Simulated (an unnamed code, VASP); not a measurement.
# Two plane-wave programs on CdS

```xyz
4
Lattice="3.9962 0.0000 0.0000 0.0000 5.6515 0.0000 0.0000 0.0000 4.2199" Properties=species:S:1:pos:R:3 pbc="T T T"
Cd    0.0000    0.0000    0.0000
Cd    1.9981    2.8258    2.1100
S     1.9981    1.4129    0.0000
S     0.0000    4.2387    2.1100
```

Alike in both runs: task single point; functional PBEsol; k mesh 4 × 4 × 4; occupations gaussian, width 0.1 eV; no spin polarisation.

```csv
,VASP,unnamed code
version,VASP 6.6.1,unnamed code
potentials or method,"VASP PAW PBE potentials, release 64 (Cd, S)","scalar-relativistic, plane waves, PAW"
plane-wave cutoff (eV),500,420
valence electrons in the cell,36,52
```

```tsv
	VASP	unnamed code	unnamed code less VASP
gap on the k mesh at the Fermi level (eV)	1.02	1.01	-0.007
least direct gap on the mesh (eV)	1.02	1.01	-0.007
pressure (GPa)	3.2	2.7	-0.47
rms of the force components (eV/Å)	0.255	0.245	-0.0093
```

VASP's potentials were made for PBE, not for PBEsol, and the unnamed code warns of the same on its side. VASP's potentials hold 36 valence electrons a cell and the unnamed code's 52, so a difference there can come from the potentials and not from the codes. The unnamed code's warnings: structure snapped to symmetry.

Run times:

|  | VASP | unnamed code |
| --- | --- | --- |
| wall time | not given | 1.1 s |
| run on | 1 core | 4 threads |
| processor | Intel Xeon 8259CL | Intel Xeon 6975P-C (Granite Rapids) |
| launch command | `mpirun -np 1 vasp_std > vasp.out` | `dft run input.yaml --threads 4 --pin off --max-ram 12288MiB --backend cpu --events-out ev --progress --plain --runs-dir out` |

Each time is that of a single run on a shared host, so it is rough. A time includes anything else that the run computed. The unnamed code was a development build. These times show the scale of the cost.
